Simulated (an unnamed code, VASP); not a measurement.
# One calculation of BRu4, two programs

```
B Ru
1.0
     4.68017   -1.36685    0.00000
     4.68017    1.36685    0.00000
    -4.60911    0.00000    4.77838
B Ru
1 4
Direct
  0.00000 0.00000 0.50000
  0.24559 0.24559 0.32397
  0.42012 0.42012 0.14268
  0.57988 0.57988 0.85732
  0.75441 0.75441 0.67603
```

Alike in both runs: task single point; functional PBE; k mesh 6 × 6 × 4; occupations gaussian, width 0.1 eV; no spin polarisation.

|  | VASP | unnamed code |
| --- | --- | --- |
| version | VASP 6.6.1 | unnamed code |
| potentials or method | VASP PAW PBE potentials, release 64 (B, Ru_pv) | scalar-relativistic, plane waves, PAW |
| plane-wave cutoff (eV) | 500 | 420 |
| valence electrons in the cell | 59 | 67 |

|  | VASP | unnamed code | unnamed code less VASP |
| --- | --- | --- | --- |
| gap on the k mesh at the Fermi level (eV) | none | none | - |
| pressure (GPa) | 0.1 | 0.1 | +0.02 |
| traceless stress, the component that is largest in VASP (GPa) | 1.56 | 1.57 | +0.016 |
| rms of the force components (eV/Å) | 0.133 | 0.128 | -0.0053 |

Atom by atom the forces differ by 0.005 eV/Å (rms over components). A gap of «none» marks a metal or a gap that the smearing closes. With one functional, cell and mesh, what is left measures potentials, basis and numerics. VASP's potentials hold 59 valence electrons a cell and the unnamed code's 67, so a difference there can come from the potentials and not from the codes.

The k mesh is coarse, so the values compare programs but aren't converged.

Time and hardware:

- unnamed code: 2.6 s of wall time on 1 thread of an Intel Xeon 6975P-C (Granite Rapids), started by `dft run input.yaml --threads 1 --pin off --max-ram 2560MiB --backend cpu --events-out ev --progress --plain --runs-dir out`.

Each time is that of a single run on a host shared with other jobs, which can slow it. A time includes anything else that the run computed. The unnamed code was a development build. These times show the scale of the cost.
